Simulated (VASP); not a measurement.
Here is a VASP 6.6.1 calculation.

Contents of INCAR:

```
PREC = Accurate
ENCUT = 520
EDIFF = 1E-6
ISMEAR = 1
SIGMA = 0.05
LREAL = False
LASPH = True
NELM = 80
ALGO = Normal
ISIF = 2
LWAVE = False
LCHARG = False
GGA = PS
NBANDS = 23
```

The input KPOINTS:

```
regular mesh
0
Gamma
  2 2 3
```

The input POSCAR:

```
HfH3
1.0
    4.7492681100      0.0000000000      0.0000000000
   -2.3746340600      4.1129868400      0.0000000000
    0.0000000000      0.0000000000      3.2032700000
Hf H
2 6
Direct
    0.6662618282      0.3321017191      0.2492200158
    0.3337215335      0.6677315311      0.7509560543
    0.3622595339      0.1868518014      0.7407408679
    0.8215823988      0.1777958521      0.7324081329
    0.8209671606      0.6618885754      0.7582838787
    0.6379062919      0.8131749821      0.2628417211
    0.1882664462      0.8295555354      0.2342540591
    0.1719617121      0.3602472018      0.2402563630
```

Potentials or basis: VASP PAW PBE potentials, release 64 (Hf_pv, H).

Run with:

```console
$ cat potpaw_PBE.64/Hf_pv/POTCAR potpaw_PBE.64/H/POTCAR > POTCAR
$ mpirun -np 1 vasp_std > vasp.out
```

Q: Estimate the largest force.

A: 0.447 eV/Å.

Q: Predict the band gap on the k mesh.

A: Zero (band 13 reaches 6.09 eV, above the bottom of band 14 at 3.64 eV).

Q: Predict the pressure.

A: -3.1 GPa.

Forces on the atoms (eV/Å):
```
Hf   0.034  0.355 -0.222
Hf   0.021 -0.079 -0.185
H   -0.059  0.016  0.106
H   -0.083  0.052  0.301
H    0.120 -0.408 -0.138
H    0.018  0.039 -0.266
H   -0.013  0.023  0.276
H   -0.037  0.001  0.128
```

Caveat: the k points lie up to 0.76 Å⁻¹ apart; the PAW data sets were made with another functional, which shifts forces and pressure a little; spin-orbit coupling is left out, which moves the levels of the heavy elements.

Time and hardware: the PBEsol single point behind this (8 atoms in its input) took 12 s on one MPI rank of AMD EPYC 7R13 (Zen 3). The host was shared with other jobs, which can slow a run.
